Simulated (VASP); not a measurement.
The system is Ce.

```
Ce
1.0
     0.00000    2.26119    2.26119
     2.26119    0.00000    2.26119
     2.26119    2.26119    0.00000
Ce
1
Direct
  0.00000 0.00000 0.00000
```

Base run:

| Item | Value |
| --- | --- |
| Program | VASP 6.6.1 |
| Functional | LDA |
| Potentials or basis | VASP PAW LDA potentials, release 64 (Ce) |
| Cutoff | 500 eV |
| k mesh | 7 × 7 × 7 |
| Occupations | fermi-dirac, width 0.05 eV |
| Spin | collinear spin, ferromagnetic start |
| Starting moments | [1.0] μB |

Its results: band gap on the k mesh zero (filled and empty bands overlap); pressure -0.6 GPa; net moment 0.00 μB per cell.

Q: After a change of settings the same cell gave: band gap on the k mesh zero (filled and empty bands overlap); pressure -1.5 GPa; net moment 0.00 μB per cell. Which change was it?
A. k mesh from 7 × 7 × 7 to 12 × 12 × 12; occupations from fermi-dirac, width 0.05 eV to methfessel-paxton, width 1 eV
B. k mesh from 7 × 7 × 7 to 12 × 12 × 12; occupations from fermi-dirac, width 0.05 eV to fermi-dirac, width 0.03 eV
C. k mesh from 7 × 7 × 7 to 12 × 12 × 12
D. k mesh from 7 × 7 × 7 to 10 × 10 × 10

A: A.

Caveats: the magnetic or orbital state may not be the lowest; the moments typed at the start vanished in this run; spin-orbit coupling is left out, which moves the levels of the heavy elements; semilocal functionals describe open f shells poorly, which spoils levels, moments and volumes; so wide a smearing shifts energies and pressures (at least some runs).

Run times: 6 timed runs behind this (LDA single point) took 7 to 47 s of wall time each (median 27 s), on one MPI rank of Intel Xeon (Emerald Rapids) or Intel Xeon 8481C. Launch command: `mpirun -np 1 vasp_std > vasp.out`. The hosts were shared with other jobs.
